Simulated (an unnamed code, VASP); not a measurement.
# One calculation of Ge, two programs

Contents of INCAR:

```
SYSTEM = Ge
ALGO = Normal
EDIFF = 1E-6
ENCUT = 520
GGA = PE
ISIF = 2
ISMEAR = -1
LASPH = .TRUE.
LCHARG = .TRUE.
LELF = .TRUE.
LREAL = .FALSE.
LVHAR = .TRUE.
LWAVE = .FALSE.
NBANDS = 28
NELM = 80
PREC = Accurate
SIGMA = 0.1
```

Contents of KPOINTS:

```
k-points
0
G
  10 10 15
  0 0 0
```

POSCAR

```
Ge
1.0
    4.7742144128      0.0000000000      0.0000000000
   -2.3871072064      4.1345909646      0.0000000000
    0.0000000000      0.0000000000      2.7099589933
Ge
3
Direct
    0.0000000000      1.0000000000      0.0000000000
    0.3333333333      0.6666666667      0.5000000000
    0.6666666667      0.3333333333      0.5000000000
```

Input for the unnamed code:

```yaml
crystal:
  lattice:
    - [4.7742144128, 0.0, 0.0]
    - [-2.3871072064, 4.1345909646, 0.0]
    - [0.0, 0.0, 2.7099589933]
  atoms:
    - { symbol: Ge, position: [0.0, 1.0, 0.0] }
    - { symbol: Ge, position: [0.3333333333, 0.6666666667, 0.5] }
    - { symbol: Ge, position: [0.6666666667, 0.3333333333, 0.5] }
hamiltonian:
  xc: pbe
  pseudopotentials:
    kind: paw
    paw:
      Ge: "pseudopotentials/Ge.paw"
basis:
  ecutwfc: 420
  fft_grid_basis: typed
kpoints:
  mp_grid: { grid: [10, 10, 15], shift: [0, 0, 0] }
magnetization:
  spin_polarized: false
scf:
  occupations: { method: fermi_dirac, width: 0.1 }
output:
  stress: true
```

Alike in both runs: task single point; functional PBE; k mesh 10 × 10 × 15; occupations fermi-dirac, width 0.1 eV; no spin polarisation.

|  | VASP | unnamed code |
| --- | --- | --- |
| version | VASP 6.6.1 | unnamed code |
| potentials or method | VASP PAW PBE potentials, release 64 (Ge_d) | plane waves (420 eV) with PAW, scalar-relativistic |
| plane-wave cutoff (eV) | 520 | 420 |
| valence electrons in the cell | 42 | 42 |

|  | VASP | unnamed code | unnamed code less VASP |
| --- | --- | --- | --- |
| pressure (GPa) | 6.6 | 6.6 | -0.01 |
| traceless stress, the component that is largest in VASP (GPa) | 0.36 | 0.34 | -0.012 |

With one functional, cell and mesh, what is left measures potentials, basis and numerics.
